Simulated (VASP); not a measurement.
Input of a VASP 6.6.1 run:

Contents of INCAR:

```
PREC = Accurate ; ENCUT = 650
EDIFF = 1E-6 ; ISMEAR = 0
SIGMA = 0.05 ; LREAL = F
LASPH = T ; NELM = 120
ALGO = Normal ; ISIF = 2
LWAVE = F ; LCHARG = F
GGA = PE ; NBANDS = 92
GGA_COMPAT = F
```

KPOINTS

```
regular mesh
0
Gamma
  4 3 4
```

File POSCAR:

```
LiTc12
1.0
    5.4800000000      0.0000000000      0.0000000000
   -4.1100000000      7.1187290000      0.0000000000
    0.0000000000      0.0000000000      4.3949600000
Tc Li
12 1
Direct
   -0.0132297851      0.0016722086     -0.0103825746
    0.1614156153      0.2236244700      0.5281099259
    0.0077280387      0.3367602559      0.0170283689
    0.1774798515      0.5652089018      0.5126952236
    0.0024121772      0.6644281585      0.0193546699
    0.0976520876      0.8496735864      0.5401892167
    0.5103313736     -0.0046783632     -0.0682540910
    0.7222277677      0.2584625711      0.5329083769
    0.5082031717      0.3456258835     -0.0017376722
    0.6435986083      0.5497845191      0.4949485320
    0.4982185563      0.6687648877     -0.0093689135
    0.6566298405      0.8998884492      0.4756466498
    0.3659353230      0.0827018419      0.2936497716
```

Potentials or basis: VASP PAW PBE potentials, release 64 (Tc_pv, Li_sv).

Run with:

```bash
$ cat potpaw_PBE.64/Tc_pv/POTCAR potpaw_PBE.64/Li_sv/POTCAR > POTCAR
$ mpirun -np 1 vasp_std > vasp.out
```

Q: Estimate the pressure.

A: 21.5 GPa.

Q: What does it give for the band gap on the k mesh?

A: Zero (an odd number of electrons rules out a gap without spin polarisation).

Q: Predict the largest force.

A: 0.378 eV/Å.

Stress tensor (GPa, compression positive):
```
20.12  2.48 -2.47
 2.48 23.32  1.63
-2.47  1.63 20.99
```

The PBE single point behind this (13 atoms in its input) took 24 min of wall time on one MPI rank of Intel Xeon Platinum 8259CL (Skylake/Cascade Lake). The host was shared with other jobs, which can slow a run.
